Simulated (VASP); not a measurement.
## Ti2WO4: single point with PBE

Ti2WO4:

```
Ti W O
1.0
     5.07939    0.00000    0.00011
     0.00000    2.76777    0.00000
    -0.23401    0.00000    5.87829
Ti W O
2 1 4
Direct
  0.56615 0.00000 0.13445
  0.04685 0.00000 0.40087
  0.03214 0.50000 0.90271
  0.25654 0.50000 0.19245
  0.75145 0.50000 0.35000
  0.65381 0.50000 0.90474
  0.19306 0.50000 0.61478
```

```json
{
  "Program": "VASP 6.6.1",
  "Task": "single point",
  "Functional": "PBE",
  "Potentials or basis": "VASP PAW PBE potentials, release 64 (Ti_sv, W_sv, O)",
  "Cutoff": "520 eV",
  "k mesh": "6 × 12 × 6",
  "Occupations": "gaussian, width 0.1 eV",
  "Spin": "no spin polarisation"
}
```

```json
{"Pressure": "1.1 GPa", "Largest force": "0.170 eV/Å", "Band gap on the k mesh": "zero (bands 31 and 32 overlap by 0.17 eV)"}
```

Forces in eV/Å, atoms in the order of the input:
```
Ti  -0.031  0.000  0.028
Ti   0.004  0.000 -0.020
W    0.045  0.000  0.066
O    0.052  0.000  0.078
O   -0.015  0.000  0.017
O   -0.164  0.000 -0.047
O    0.110  0.000 -0.122
```

Stress tensor (GPa, compression positive):
```
 1.29  0.00 -0.08
 0.00  0.66  0.00
-0.08  0.00  1.28
```

Levels at points of the mesh, in eV from the Fermi level:
```tsv
k point	band 29	band 30	band 31	band 32	band 33	band 34
(0.00, 0.00, 0.00)	-4.08	-1.36	-0.62	0.28	0.64	0.83
(0.50, 0.00, 0.00)	-4.39	-1.55	-1.06	1.04	1.15	1.41
(0.00, 0.50, 0.00)	-2.43	-2.07	0.03	0.79	1.27	1.52
(0.50, 0.50, 0.00)	-2.70	-1.69	0.08	0.78	1.33	1.60
(0.00, 0.00, 0.50)	-4.43	-1.99	-0.50	0.29	0.81	0.93
(0.50, 0.00, 0.50)	-4.21	-2.07	-0.65	0.54	1.07	1.30
(0.00, 0.50, 0.50)	-2.06	-1.87	-0.46	0.74	0.90	1.58
(0.50, 0.50, 0.50)	-2.33	-1.57	-0.01	0.90	1.11	1.22
```

Wall time 8.6 min on 1 thread of Intel(R) Xeon(R) Platinum 8259CL CPU @ 2.50GHz (Skylake/Cascade Lake), on a shared host, peak memory 0.5 GiB.

Caveat: spin-orbit coupling is left out, which moves the levels of the heavy elements; semilocal functionals often make such compounds metallic where correlation or magnetic order opens a gap, which also shifts bond lengths.
